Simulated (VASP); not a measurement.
Input of a VASP 6.6.1 run:

File INCAR:

```
ALGO = Normal
EDIFF = 1E-6
ENCUT = 400
GGA = PE
GGA_COMPAT = False
ISIF = 2
ISMEAR = -1
ISYM = 0
LASPH = True
LCHARG = False
LREAL = False
LWAVE = False
NBANDS = 102
NELM = 120
PREC = Accurate
SIGMA = 0.1491
```

The input KPOINTS:

```
Automatic mesh
0
Gamma
  1 1 1
  0.25 0.25 0.25
```

File POSCAR:

```
InP3
1.0
    8.3237970000     -0.0173990000     -0.0495770000
   -0.0173990000      8.1478740000      0.0362240000
   -0.0495770000      0.0362240000      8.2423020000
In P
6 18
Direct
    1.0060966969      0.9091877647      0.5580755035
    0.2350866902      0.2400826490      0.2194704997
    0.8685725668      0.5046601289      0.3871784137
    0.5465191717      0.6304500472      0.3637461183
    0.7702915125      0.1659292832      0.2354353335
    0.2850129546      0.7949756388      0.1082597907
    0.4637487744      0.2093466100      0.9381615599
    0.4935536809      0.2171223418      0.4426031552
    0.1424287808      0.5604395791      0.1591498138
    0.1688600516      0.2154805619      0.9029518704
    0.7682391056      0.1495483731      0.9097640137
    0.1599891093      0.6519142196      0.4033163113
    1.0536957346     -0.0419956009      0.2043704929
   -0.0002997317     -0.0190559485      0.9191489735
    0.5428405857      0.9042409984      0.6462059000
    0.5618249682      0.4388038323      0.0809092371
    0.3167757460      0.4699450322      0.5519178383
    0.9128576112      0.6425845134      0.7271742482
    0.5364034742      0.1885109279      0.6930376556
    0.3107890667      0.6745705329      0.7423452024
    0.5018212810      0.6073260379      0.8743693225
    0.6885260811      0.4929935563      0.7230920268
    0.6210787619      0.8718018759      0.9204480824
    0.1107907411      0.4695347861      0.8357545313
```

Potentials or basis: VASP PAW PBE potentials, release 64 (In_d, P).

Launch:

```sh
$ cat potpaw_PBE.64/In_d/POTCAR potpaw_PBE.64/P/POTCAR > POTCAR
$ mpirun -np 1 vasp_std > vasp.out
```

Q: What does it give for the pressure?

A: 0.9 GPa.

Q: What does it give for the largest force?

A: 4.533 eV/Å.

Stress tensor (GPa, compression positive):
```
 1.22 -0.64 -0.91
-0.64  0.47 -0.39
-0.91 -0.39  0.87
```

Caveat: the k points lie up to 0.77 Å⁻¹ apart; the atoms stand as in a frame of molecular dynamics.

Run time: the PBE single point behind this (24 atoms in its input) took 2.5 min of wall time on one MPI rank of Intel Xeon (Emerald Rapids). The host was shared, so the time is rough.
